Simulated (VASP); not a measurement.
Input of a VASP 6.6.1 run:

File INCAR:

```
PREC = Accurate
ENCUT = 400
EDIFF = 1E-6
ISMEAR = -1
SIGMA = 0.05
LREAL = False
LASPH = True
NELM = 120
ALGO = Normal
ISIF = 2
LWAVE = False
LCHARG = True
GGA = PS
LELF = True
LVHAR = True
NELECT = 214.0
NBANDS = 124
GGA_COMPAT = False
```

The input KPOINTS:

```
Automatic mesh
0
Gamma
  1 1 1
```

Contents of POSCAR:

```
Ag11Te8Au4
1.0
   -5.2826830000      5.2826830000      5.2826830000
    5.2826830000     -5.2826830000      5.2826830000
    5.2826830000      5.2826830000     -5.2826830000
Ag Te Au
11 8 4
Direct
    0.7089200696      0.7185174655      0.3021002775
    0.3957080143      0.5216194120      0.7566893565
    0.7673184251      0.7475084157     -0.1315903301
    0.4765476179      0.2348617170      0.0924435557
    0.4726954088      0.2134142821      0.7117973954
    0.2930897046      0.3406791587      0.9296412448
    0.1680017521      0.0061143173      0.7530264451
    0.1428724760      1.0037986379      0.0864144224
    0.5930793122      0.2393386088      0.4366152578
    0.9754986245      0.4121769184      0.3529361879
    0.0295777733      0.6648231590      0.8814460379
    0.4321951554     -0.1670552634      0.8019504483
    0.6967766190      0.5106874670     -0.0121813101
    0.9472743301      1.1686864421      1.0509337774
   -0.1618495753      0.6102296882      0.5229066366
    0.4072551770     -0.1265360802      0.2358744600
    1.1814072508      0.7440064074      0.3902089147
    0.1414243482      1.0654907743      0.4864478902
    0.5063904081      0.5073085021      0.5419310604
    0.2781541122      0.4214430432      0.2475730609
   -0.0688570562      0.2621963120      0.6013705536
    0.0701348160      0.4511722547     -0.0207470333
    0.6693000508      0.0761923439      0.2030786250
```

Potentials or basis: VASP PAW PBE potentials, release 64 (Ag, Te, Au).

Run with:

```sh
$ cat potpaw_PBE.64/Ag/POTCAR potpaw_PBE.64/Te/POTCAR potpaw_PBE.64/Au/POTCAR > POTCAR
$ mpirun -np 1 vasp_gam > vasp.out
```

Q: Estimate the largest force.

A: 2.193 eV/Å.

Forces in eV/Å, atoms in the order of the input:
```
Ag   0.098 -0.685  0.016
Ag   0.983  0.123 -1.956
Ag   1.269  0.228  0.668
Ag  -0.216  1.347 -0.081
Ag  -0.757 -0.009 -0.067
Ag   0.718 -1.167  1.184
Ag  -0.991  0.846 -1.603
Ag   0.312  0.231  0.730
Ag   1.115  0.007 -0.168
Ag   0.144 -0.415 -0.582
Ag  -0.530 -0.913  0.952
Te   1.064 -0.245  0.532
Te   1.063  1.539  0.510
Te   0.208 -1.219 -1.012
Te  -0.588  0.723  0.530
Te  -0.311 -0.365 -0.269
Te  -0.638  0.531 -0.558
Te   0.552 -1.463 -0.613
Te  -1.549  0.673  0.702
Au  -0.379 -0.813  0.533
Au  -0.022  0.282  0.680
Au  -0.376  0.533 -0.848
Au  -1.171  0.233  0.719
```

Caveat: the k points lie up to 0.84 Å⁻¹ apart, too coarse for converged energies, forces and pressures; the cell carries a net charge on a neutralising background, which shifts energy and pressure; the PAW data sets were made with another functional, which shifts forces and pressure a little.

Timing: the PBEsol single point behind this (23 atoms in its input) took 2.1 min on one MPI rank of Intel Xeon (Emerald Rapids). The host was shared with other jobs.
